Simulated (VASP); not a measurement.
# Cs (I4/mmm) in VASP: notebook

Runs on Cs. Level: r2SCAN. Tasks: single point.

Everything below comes from runs of VASP 6.6.1. Logs are shortened: lines on timing, memory, paths and dates and some standing lists are left out, and cuts for length are marked.

## 1. The cell of the first run

Symmetry: I4/mmm, No. 139, tetragonal system. The conventional cell has a = 4.869 Å, b = 4.869 Å, c = 4.016 Å, α = 90.00°, β = 90.00°, γ = 90.00°. Cs (site symmetry 4/mmm) has 14 Cs at 3.99 to 4.87 Å within 5.2 Å.

## 2. Single point, r2SCAN

Input file POSCAR:

```
Cs
1.0
   -2.4343360000      2.4343360000      2.0082500000
    2.4343360000     -2.4343360000      2.0082500000
    2.4343360000      2.4343360000     -2.0082500000
Cs
1
Direct
    0.0000000000      0.0000000000      0.0000000000
```

Input file INCAR.step1:

```
SYSTEM = Cs
  ALGO = Normal
  EDIFF = 1E-5
  ENCUT = 550
  GGA = PE
  GGA_COMPAT = .FALSE.
  ISMEAR = -1
  LASPH = .TRUE.
  LCHARG = .FALSE.
  LREAL = .FALSE.
  LWAVE = .TRUE.
  NBANDS = 10
  NELM = 120
  PREC = Accurate
  SIGMA = 0.1
```

Input file INCAR.step2:

```
SYSTEM = Cs
  ALGO = Normal
  EDIFF = 1E-6
  ENCUT = 550
  GGA_COMPAT = .FALSE.
  ISIF = 2
  ISMEAR = -1
  ISTART = 1
  LASPH = .TRUE.
  LCHARG = .FALSE.
  LMIXTAU = .TRUE.
  LREAL = .FALSE.
  LWAVE = .FALSE.
  METAGGA = R2SCAN
  NBANDS = 10
  NELM = 120
  PREC = Accurate
  SIGMA = 0.1
```

Input file KPOINTS:

```
k-points
0
G
  6 6 6
  0 0 0
```

Potentials or basis: VASP PAW PBE potentials, release 64 (Cs_sv).

Run with:

```bash
$ cat potpaw_PBE.64/Cs_sv/POTCAR > POTCAR
$ cp INCAR.step1 INCAR
$ mpirun -np 1 vasp_std > vasp.out
$ cp INCAR.step2 INCAR
$ mpirun -np 1 vasp_std > vasp.out
```

OUTCAR:

```text
SYSTEM = Cs
   EDIFF = 1E-6
   ENCUT = 550
   ISIF = 2
   ISMEAR = -1
   ISTART = 1
   LASPH = .TRUE.
   LREAL = .FALSE.
   METAGGA = R2SCAN
   NELM = 120
   PREC = Accurate

 ion  position               nearest neighbor table
   1  0.000  0.000  0.000-

  LATTYP: Found a body centered tetragonal cell.
 ALAT       =     4.8686720000
 C/A-ratio  =     0.8249682870

  Lattice vectors:

 A1 = (  -2.4343360000,   2.4343360000,   2.0082500000)
 A2 = (   2.4343360000,  -2.4343360000,   2.0082500000)
 A3 = (   2.4343360000,   2.4343360000,  -2.0082500000)

Analysis of symmetry for initial positions (statically):
=====================================================================
 Subroutine PRICEL returns:
 Original cell was already a primitive cell.

 Routine SETGRP: Setting up the symmetry group for a
 body centered tetragonal supercell.

 Subroutine GETGRP returns: Found 16 space group operations
 (whereof 16 operations were pure point group operations)
 out of a pool of 16 trial point group operations.

The static configuration has the point symmetry D_4h.

Analysis of symmetry for dynamics (positions and initial velocities):
=====================================================================
 Subroutine PRICEL returns:
 Original cell was already a primitive cell.

 Routine SETGRP: Setting up the symmetry group for a
 body centered tetragonal supercell.

 Subroutine GETGRP returns: Found 16 space group operations
 (whereof 16 operations were pure point group operations)
 out of a pool of 16 trial point group operations.

The dynamic configuration has the point symmetry D_4h.

 Subroutine INISYM returns: Found 16 space group operations
 (whereof 16 operations are pure point group operations),
 and found     1 'primitive' translations

----------------------------------------------------------------------------------------

                                     Primitive cell

  volume of cell :      47.6035

  direct lattice vectors                    reciprocal lattice vectors
    -2.434336000  2.434336000  2.008250000     0.000000000  0.205394818  0.248972986
     2.434336000 -2.434336000  2.008250000     0.205394818  0.000000000  0.248972986
     2.434336000  2.434336000 -2.008250000     0.205394818  0.205394818  0.000000000

  length of vectors
     3.985605548  3.985605548  3.985605548     0.322760870  0.322760870  0.290472137

  position of ions in fractional coordinates (direct lattice)
     0.000000000  0.000000000  0.000000000

  ion indices of the primitive-cell ions
   primitive index   ion index
                 1           1

----------------------------------------------------------------------------------------

 KPOINTS: k-points

Automatic generation of k-mesh.
 Grid dimensions read from file:
 generate k-points for:    6    6    6

 Generating k-lattice:

  Cartesian coordinates                     Fractional coordinates (reciprocal lattice)
     0.000000000  0.034232470  0.041495498     0.166666667 -0.000000000  0.000000000
     0.034232470  0.000000000  0.041495498    -0.000000000  0.166666667  0.000000000
     0.034232470  0.034232470  0.000000000     0.000000000  0.000000000  0.166666667

  Length of vectors
     0.053793478  0.053793478  0.048412023

  Shift w.r.t. Gamma in fractional coordinates (k-lattice)
     0.000000000  0.000000000  0.000000000

 Subroutine IBZKPT returns following result:
 ===========================================

 Found     30 irreducible k-points:

 Following reciprocal coordinates:
            Coordinates               Weight
  0.000000  0.000000  0.000000      1.000000
  0.166667  0.000000  0.000000      8.000000
  0.333333  0.000000 -0.000000      8.000000
  0.500000 -0.000000  0.000000      4.000000
  0.166667  0.166667 -0.000000      8.000000
  0.333333  0.166667  0.000000     16.000000
[... 16 lines left out ...]
 -0.333333 -0.333333  0.166667      8.000000
 -0.166667 -0.333333  0.166667      8.000000
 [... further k-points ...]
   k-points           NKPTS =     30   k-points in BZ     NKDIM =     30   number of bands    NBANDS=     10
   number of dos      NEDOS =    301   number of ions     NIONS =      1
   total plane-waves  NPLWV =  27000
   dimension x,y,z NGX =    30 NGY =   30 NGZ =   30
   dimension x,y,z NGXF=    60 NGYF=   60 NGZF=   60
   ions per type =               1
   NGX,Y,Z   is equivalent  to a cutoff of  12.51, 12.51, 12.51 a.u.
   NGXF,Y,Z  is equivalent  to a cutoff of  25.03, 25.03, 25.03 a.u.
 SYSTEM =  Cs
   PREC   = accura    normal or accurate (medium, high low for compatibility)
   ISTART =      1    job   : 0-new  1-cont  2-samecut
   ICHARG =      0    charge: 1-file 2-atom 10-const
   ISPIN  =      1    spin polarized calculation?
   LNONCOLLINEAR =      F non collinear calculations
   LSORBIT =      F    spin-orbit coupling
   LASPH  =      T    aspherical Exc in radial PAW
   ENCUT  =  550.0 eV  40.42 Ry    6.36 a.u.   7.62  7.62  7.62*2*pi/ulx,y,z
   NELM   =    120;   NELMIN=  2; NELMDL=  0     # of ELM steps
   EDIFF  = 0.1E-05   stopping-criterion for ELM
   LREAL  =      F    real-space projection
   EDIFFG = 0.1E-04   stopping-criterion for IOM
   NSW    =      0    number of steps for IOM
   IBRION =     -1    ionic relax: 0-MD 1-quasi-New 2-CG
   NFREE  =      0    steps in history (QN), initial steepest desc. (CG)
   ISIF   =      2    stress and relaxation
   ISYM   =      2    0-nonsym 1-usesym 2-fastsym
   POTIM  = 0.5000    time-step for ionic-motion
   TEBEG  =    0.0;   TEEND  =   0.0 temperature during run
   PSTRESS=    0.0 pullay stress
   NELECT =       9.0000    total number of electrons
   NUPDOWN=      -1.0000    fix difference up-down
   EMIN   =  10.00;   EMAX   =-10.00  energy-range for DOS
   EFERMI =   0.00;   METHOD = LEGACY
   ISMEAR =    -1;   SIGMA  =   0.10  broadening in eV -4-tet -1-fermi 0-gaus
   EFERMI_NEDOS =   21; number of points for ismear=-14 and -15
   IALGO  =     38    algorithm
   IMIX   =      4    mixing-type and parameters
     AMIX     =   0.40;   BMIX     =  1.00
     AMIX_MAG =   1.60;   BMIX_MAG =  1.00
  volume/ion in A,a.u.               =      47.60       321.24
  Fermi-wavevector in a.u.,A,eV,Ry     =   0.939599  1.775585 12.011863  0.882847
  Thomas-Fermi vector in A             =   2.066928
   LORBIT       =      0    0 simple, 1 ext, 2 COOP (PROOUT), +10 PAW based schemes
   METAGGA = R2SCAN    functional components
   LHFCALC =     F    Hartree Fock is set to
   AEXX    =    0.0000 exact exchange contribution
   IVDW    =     0    specifies the selected vdW correction
   LEPSILON=     F    determine dielectric tensor
   LRPA    =     F    only Hartree local field effects (RPA)
 non-spin polarized calculation
  energy-cutoff  :      550.00
  volume of cell :       47.60
 maximum number of plane-waves:      1422
   NGX = 15   NGY = 15   NGZ = 15

 number of electron       9.0000002 magnetization

 Free energy of the ion-electron system (eV)
  ---------------------------------------------------
  ext. energy  EPLUGINS =         0.00000000
  ---------------------------------------------------
  free energy    TOTEN  =       -24.27736672 eV

  energy without entropy =      -24.22408062  energy(sigma->0) =      -24.25072367

 E-fermi :   4.0214     XC(G=0):  -8.5939

 val. band max:        3.9563551827   @ k =   0.5000   0.1667   0.0000
 cond. band min:       4.0425150996   @ k =   0.5000   0.5000   0.3333
 fundamental gap:      0.0861599170
 Fermi energy:         4.0213517406

 k-point     1 :       0.0000    0.0000    0.0000
  band No.  band energies     occupation
      1     -21.0218      2.00000
      2      -6.5949      2.00000
      3      -6.5949      2.00000
      4      -6.5164      2.00000
      5       2.0883      2.00000
      6       6.0758      0.00000
      7       7.5267      0.00000
      8       7.9700      0.00000
      9       7.9700      0.00000
     10      10.2210      0.00000

 k-point     2 :       0.1667    0.0000    0.0000
  band No.  band energies     occupation
      1     -20.9442      2.00000
      2      -7.0731      2.00000
      3      -6.7306      2.00000
      4      -6.6309      2.00000
      5       2.9397      1.99996
      6       6.0453      0.00000
      7       6.8075      0.00000
      8       7.8486      0.00000
      9       8.2107      0.00000
     10       9.3384      0.00000

 k-point     3 :       0.3333    0.0000   -0.0000
  band No.  band energies     occupation
      1     -20.7825      2.00000
      2      -7.9632      2.00000
      3      -6.9828      2.00000
      4      -6.7531      2.00000
      5       3.5768      1.97681
      6       5.2113      0.00001
      7       6.8762      0.00000
      8       9.0695      0.00000
      9       9.8242      0.00000
     10       9.8454      0.00000

 k-point     4 :       0.5000   -0.0000    0.0000
  band No.  band energies     occupation
      1     -20.6981      2.00000
      2      -8.3559      2.00000
      3      -7.1006      2.00000
      4      -6.8106      2.00000
      5       3.2938      1.99862
      6       4.8311      0.00061
      7       8.0503      0.00000
      8       9.0268      0.00000
      9      11.3558      0.00000
     10      11.7982      0.00000

 k-point     5 :       0.1667    0.1667   -0.0000
  band No.  band energies     occupation
      1     -20.8127      2.00000
      2      -7.7829      2.00000
      3      -6.8549      2.00000
      4      -6.8440      2.00000
      5       3.8891      1.57912
      6       5.6321      0.00000
      7       5.8610      0.00000
      8       8.2914      0.00000
      9       9.0437      0.00000
     10      10.1676      0.00000

 k-point     6 :       0.3333    0.1667    0.0000
  band No.  band energies     occupation
      1     -20.6983      2.00000
      2      -8.2226      2.00000
      3      -7.2002      2.00000
      4      -6.9081      2.00000
      5       3.8697      1.64018
      6       5.0308      0.00008
      7       6.9433      0.00000
      8       8.6178      0.00000
      9      11.6476      0.00000
     10      11.9407      0.00000
[... 183 lines left out ...]
 k-point    21 :      -0.3333    0.5000    0.1667
  band No.  band energies     occupation
      1     -20.6942      2.00000
      2      -7.9393      2.00000
      3      -7.4809      2.00000
      4      -6.9748      2.00000
      5       4.3714      0.05862
      6       5.1774      0.00002
      7       6.1629      0.00000
      8       8.6927      0.00000
      9       9.8012      0.00000
     10      12.7362      0.00000

 k-point    22 :      -0.1667    0.5000    0.1667
  band No.  band energies     occupation
      1     -20.6725      2.00000
      2      -8.1539      2.00000
      3      -7.3044      2.00000
      4      -7.0514      2.00000
      5       3.8782      1.61427
      6       5.7630      0.00000
      7       6.1963      0.00000
      8       7.8481      0.00000
      9      11.6091      0.00000
     10      12.1777      0.00000

 k-point    23 :      -0.3333   -0.3333    0.1667
  band No.  band energies     occupation
      1     -20.6481      2.00000
      2      -8.0112      2.00000
      3      -7.5728      2.00000
      4      -7.1040      2.00000
      5       4.2790      0.14130
      6       5.0758      0.00005
      7       6.7175      0.00000
      8       7.7483      0.00000
      9      10.4202      0.00000
     10      12.4561      0.00000

 k-point    24 :      -0.1667   -0.3333    0.1667
  band No.  band energies     occupation
      1     -20.7085      2.00000
      2      -8.0675      2.00000
      3      -7.1257      2.00000
      4      -7.0293      2.00000
      5       4.3429      0.07716
      6       5.5434      0.00000
      7       5.8016      0.00000
      8       7.4742      0.00000
      9       9.2077      0.00000
     10      12.6073      0.00000

 [... further k-points ...]

------------------------ aborting loop because EDIFF is reached ----------------------------------------

  FORCE on cell =-STRESS in cart. coord.  units (eV):
  Direction    XX          YY          ZZ          XY          YZ          ZX
  --------------------------------------------------------------------------------------
  -------------------------------------------------------------------------------------
  Total        1.6214090      1.6214090      1.4554983      0.0000000      0.0000000      0.0000000
  in kB       54.5713068     54.5713068     48.9872955      0.0000000      0.0000000      0.0000000
  external PRESSURE =      52.7099697 kB  Pullay stress =       0.0000000 kB

 VOLUME and BASIS-vectors are now :
 -----------------------------------------------------------------------------
  energy-cutoff  :      550.00
  volume of cell :       47.60
      direct lattice vectors                 reciprocal lattice vectors
    -2.434336000  2.434336000  2.008250000     0.000000000  0.205394818  0.248972986
     2.434336000 -2.434336000  2.008250000     0.205394818  0.000000000  0.248972986
     2.434336000  2.434336000 -2.008250000     0.205394818  0.205394818  0.000000000

 POSITION                                       TOTAL-FORCE (eV/Angst)
 -----------------------------------------------------------------------------------
      0.00000      0.00000      0.00000         0.000000      0.000000      0.000000
 -----------------------------------------------------------------------------------
    total drift:                                0.000000     -0.000000      0.000000

  FREE ENERGIE OF THE ION-ELECTRON SYSTEM (eV)
  ---------------------------------------------------
  free  energy   TOTEN  =       -24.2773667186 eV

  energy  without entropy=      -24.2240806161  energy(sigma->0) =      -24.25072367
```

It took 87 s on 1 thread of Intel Xeon 8259CL, shared host; peak memory 0.17 GiB.

What came out:

```yaml
Free_energy: -24.2774 eV
Pressure: 5.3 GPa
Band_gap_on_the_k_mesh: zero (an odd number of electrons rules out a gap without spin polarisation)
```

Caveat: the cell stands under pressure; the PAW data sets were made with another functional, which shifts forces and pressure a little; spin-orbit coupling is left out, which moves the levels of the heavy elements.

## 3. Single point, r2SCAN, non-collinear spin, zero start, spin-orbit coupling

POSCAR is that of step 2.

Input file INCAR.step1:

```
SYSTEM = Cs
PREC = Accurate
ENCUT = 550
ISMEAR = -1
SIGMA = 0.1
LREAL = .False.
LASPH = .True.
NELM = 200
MAGMOM = 0 0 0
LSORBIT = .True.
GGA_COMPAT = .False.
NBANDS = 20
GGA = PE
ALGO = Normal
EDIFF = 1E-5
LWAVE = .True.
LCHARG = .False.
```

Input file INCAR.step2:

```
SYSTEM = Cs
PREC = Accurate
ENCUT = 550
EDIFF = 1E-6
ISMEAR = -1
SIGMA = 0.1
LREAL = .False.
LASPH = .True.
NELM = 200
ALGO = Normal
ISIF = 2
LWAVE = .False.
LCHARG = .False.
MAGMOM = 0 0 0
LORBIT = 11
LSORBIT = .True.
GGA_COMPAT = .False.
LORBMOM = .True.
METAGGA = R2SCAN
LMIXTAU = .True.
NBANDS = 20
ISTART = 1
```

Input file KPOINTS:

```
Automatic mesh
0
Gamma
  6 6 6
  0 0 0
```

Potentials or basis: VASP PAW PBE potentials, release 64 (Cs_sv).

Run with:

```bash
$ cat potpaw_PBE.64/Cs_sv/POTCAR > POTCAR
$ cp INCAR.step1 INCAR
$ mpirun -np 1 vasp_ncl > vasp.out
$ cp INCAR.step2 INCAR
$ mpirun -np 1 vasp_ncl > vasp.out
```

Run time: 9.3 min. Hardware: 1 thread of Intel Xeon 8259CL, shared host; peak memory 0.34 GiB.

Results (log left out):

- Free energy: -24.4353 eV
- Pressure: 5.3 GPa
- Net moment: 0.00 μB per cell
- Valence electrons inside the program's atomic spheres: Cs 6.61

Stress tensor (GPa, compression positive):
```
5.45 0.00 0.00
0.00 5.45 0.00
0.00 0.00 4.90
```

Moments on the atoms (μB; x, y, z):
```
Cs  0.00 0.00 0.00
```

Caveat: the cell stands under pressure; the PAW data sets were made with another functional, which shifts forces and pressure a little.

The gap in the log of VASP goes by the Fermi energy; the results here count the filled bands.